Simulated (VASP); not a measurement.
BPt2, 6 atoms in the cell. Symmetry: Cm, No. 8, monoclinic system. Conventional cell: a = 5.072 Å, b = 2.928 Å, c = 10.357 Å, α = 90.00°, β = 90.00°, γ = 90.00°. Within 2.9 Å of B (site symmetry m) lie 6 Pt at 2.19 Å. B (site symmetry m) has 6 Pt at 2.18 to 2.20 Å within 2.9 Å. Pt (site symmetry m) has 3 B at 2.19 Å and 1 Pt at 2.77 Å within 2.9 Å. Within 2.9 Å of Pt (site symmetry m) lie 3 B at 2.19 Å and 1 Pt at 2.77 Å. Pt (site symmetry m) has 3 B at 2.19 Å and 1 Pt at 2.77 Å within 2.9 Å. Within 2.9 Å of Pt (site symmetry m) lie 3 B at 2.18 to 2.20 Å and 1 Pt at 2.77 Å. 

* Program: VASP 6.6.1
* Task: single point
* Functional: PBEsol
* Potentials or basis: VASP PAW PBE potentials, release 64 (B, Pt)
* Cutoff: 520 eV
* k mesh: 8 × 8 × 2
* Occupations: gaussian, width 0.15 eV
* Spin: no spin polarisation
* Dipole correction: no
* Further INCAR settings: ALGO = Normal; EDIFF = 1e-07; NBANDS = 32

Potentials or basis: VASP PAW PBE potentials, release 64 (B, Pt).

Command:

```console
$ cat potpaw_PBE.64/B/POTCAR potpaw_PBE.64/Pt/POTCAR > POTCAR
$ mpirun -np 1 vasp_std > vasp.out
```

Hardware: 1 thread of AMD EPYC 7R13 Processor (Zen 3) (shared host).

Q: Estimate the wall time of this run.

A: Wall time 120 s on 1 thread of AMD EPYC 7R13 Processor (Zen 3), on a shared host, peak memory 0.22 GiB. Counts: scf iterations 17, k points 42.
